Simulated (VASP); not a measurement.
Input of a VASP 6.6.1 run:

INCAR

```
SYSTEM = Li2O
PREC = Accurate
ENCUT = 750
EDIFF = 1E-6
ISMEAR = 0
SIGMA = 0.05
LREAL = .False.
LASPH = .True.
NELM = 120
ALGO = Normal
ISIF = 2
LWAVE = .False.
LCHARG = .False.
GGA = PE
NBANDS = 13
GGA_COMPAT = .False.
```

Contents of KPOINTS:

```
Automatic mesh
0
Gamma
  10 10 10
  0 0 0
```

POSCAR

```
Li2O
1.0
    0.0000000000      2.2372803326      2.4610083658
    2.2372803326      0.0000000000      2.4610083658
    2.2372803326      2.2372803326      0.0000000000
Li O
2 1
Direct
    0.2500000000      0.2500000000      0.2500000000
    0.7500000000      0.7500000000      0.7500000000
    0.0000000000      0.0000000000      0.0000000000
```

Potentials or basis: VASP PAW PBE potentials, release 64 (Li_sv, O).

The run is started by

```bash
$ cat potpaw_PBE.64/Li_sv/POTCAR potpaw_PBE.64/O/POTCAR > POTCAR
$ mpirun -np 1 vasp_std > vasp.out
```

Question: Estimate the band gap on the k mesh.

Answer: 4.76 eV (least direct gap 5.15 eV).

Question: Estimate the pressure.

Answer: 0.0 GPa.

Stress tensor (GPa, compression positive):
```
  6.31   0.00   0.00
  0.00   6.31   0.00
  0.00   0.00 -12.65
```

Caveat: the stress differs along the axes, from -13 to 6 GPa. A k mesh can miss the band edges.

Cost: the PBE single point behind this (3 atoms in its input) took 88 s on one MPI rank of Intel Xeon 8259CL. The host was shared, so the time is rough.
